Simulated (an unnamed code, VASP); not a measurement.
**La: VASP beside the unnamed code**

File INCAR:

```
SYSTEM = La
PREC     = Accurate       ! precision mode
ENCUT    = 520            ! plane-wave cutoff, eV
EDIFF    = 1E-6           ! SCF threshold, eV
ISMEAR   = -1             ! smearing method
SIGMA    = 0.05           ! smearing width, eV
LREAL    = .FALSE.        ! projectors in reciprocal space
LASPH    = .TRUE.         ! aspherical terms in the spheres
NELM     = 100            ! most SCF steps
ALGO     = Fast           ! electronic algorithm
ISIF     = 2              ! what is computed and relaxed
LWAVE    = .FALSE.        ! write WAVECAR
LCHARG   = .FALSE.        ! write CHGCAR
GGA      = PS             ! functional
NBANDS   = 30             ! bands
```

Contents of KPOINTS:

```
Automatic mesh
0
G
  8 8 3
  0 0 0
```

File POSCAR:

```
La
1.0
    3.7446972242      0.0000000000      0.0000000000
   -1.8723486121      3.2430029257      0.0000000000
    0.0000000000      0.0000000000     12.0773935143
La
4
Direct
    0.6666666667      0.3333333333      0.2500000000
    0.3333333333      0.6666666667      0.7500000000
    0.0000000000      0.0000000000      0.5000000000
    0.0000000000      0.0000000000      0.0000000000
```

The input input.yaml:

```yaml
crystal:
  lattice:
    - [3.7446972242, 0.0, 0.0]
    - [-1.8723486121, 3.2430029257, 0.0]
    - [0.0, 0.0, 12.0773935143]
  atoms:
    - { symbol: La, position: [0.6666666667, 0.3333333333, 0.25] }
    - { symbol: La, position: [0.3333333333, 0.6666666667, 0.75] }
    - { symbol: La, position: [0.0, 0.0, 0.5] }
    - { symbol: La, position: [0.0, 0.0, 0.0] }
hamiltonian:
  xc: pbesol
  pseudopotentials: { kind: paw }
kpoints:
  mp_grid: { grid: [8, 8, 3] }
scf:
  occupations: { method: fermi_dirac, width: 0.05 }
output:
  forces: true
  stress: true
  eigenvalues: true
```

Alike in both runs: task single point; functional PBEsol; k mesh 8 × 8 × 3; occupations fermi-dirac, width 0.05 eV; no spin polarisation.

|  | VASP | unnamed code |
| --- | --- | --- |
| version | VASP 6.6.1 | unnamed code |
| potentials or method | VASP PAW PBE potentials, release 64 (La) | unnamed-code PAW |
| plane-wave cutoff (eV) | 520 | 420 |
| valence electrons in the cell | 44 | 44 |

The unnamed code gave:

| Item | Value |
| --- | --- |
| gap on the k mesh at the Fermi level (eV) | none |
| pressure (GPa) | -1.9 |
| traceless stress, the component that is largest in VASP (GPa) | -0.06 |

Problem. What did VASP give for the same quantities?

Solution. gap on the k mesh at the Fermi level (eV): none; pressure (GPa): -1.8; traceless stress, the component that is largest in VASP (GPa): -0.05.

VASP's potentials were made for PBE, not for PBEsol. A gap of «none» marks a metal or a gap that the smearing closes.

Neither program's run includes spin-orbit coupling.

Run times:

|  | VASP | unnamed code |
| --- | --- | --- |
| wall time | not given | 2.8 s |
| run on | 1 core | 2 threads |
| processor | virtual AMD Turin | Arm Neoverse V2 |
| launch command | `mpirun -np 1 vasp_std > vasp.out` | `dft run input.yaml --threads 2 --pin off --max-ram 5632MiB --backend cpu --events-out ev --progress --plain --runs-dir out` |

Each time is that of a single run on a host shared with other jobs, which can slow it. A run may also have computed things that aren't shown. The unnamed code was a development build. These times show the scale of the cost.
